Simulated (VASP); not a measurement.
Write the native input for VASP 6.6.1 that does the following.

- Task: single point
- Functional: PBE
- Potentials or basis: VASP PAW PBE potentials, release 64 (Zn, O_h)
- Cutoff: 1340 eV
- k mesh: 12 × 12 × 6
- Occupations: fermi-dirac, width 0.02 eV
- Spin: no spin polarisation
- Dipole correction: no
- Further INCAR settings: ALGO = Normal; EDIFF = 1e-06; NBANDS = 26

The structure of ZnO lies in POSCAR:

```
ZnO
1.0
    2.9527479643      0.0000000000      0.0000000000
   -1.4763739822      2.5571547481      0.0000000000
    0.0000000000      0.0000000000      5.0841165378
Zn O
2 2
Direct
    0.0000000000      0.0000000000      0.0000000000
    0.0000000000      0.0000000000      0.5000000000
    0.3333333333      0.6666666667      0.2500000000
    0.6666666667      0.3333333333      0.7500000000
```

This cell differs from its parent crystal: strain -0.8%.

The input as run:

INCAR

```
SYSTEM = ZnO
PREC = Accurate ; ENCUT = 1340
EDIFF = 1E-6 ; ISMEAR = -1
SIGMA = 0.02 ; LREAL = .False.
LASPH = .True. ; NELM = 120
ALGO = Normal ; ISIF = 2
LWAVE = .False. ; LCHARG = .True.
GGA = PE ; LELF = .True.
LVHAR = .True. ; NBANDS = 26
GGA_COMPAT = .False.
```

KPOINTS

```
Automatic mesh
0
Gamma
  12 12 6
  0 0 0
```

Potentials or basis: VASP PAW PBE potentials, release 64 (Zn, O_h).

Launch:

```sh
$ cat potpaw_PBE.64/Zn/POTCAR potpaw_PBE.64/O_h/POTCAR > POTCAR
$ mpirun -np 1 vasp_std > vasp.out
```

It gave:

The pressure is 14.1 GPa and the band gap on the k mesh is 0.85 eV.

Caveat: the cell differs from its parent crystal (strain -0.8%); the cell stands under pressure.

Run time: 4.4 min on 1 thread of Intel(R) Xeon(R) Platinum 8259CL CPU @ 2.50GHz (Skylake/Cascade Lake), on a shared host, peak memory 0.43 GiB.
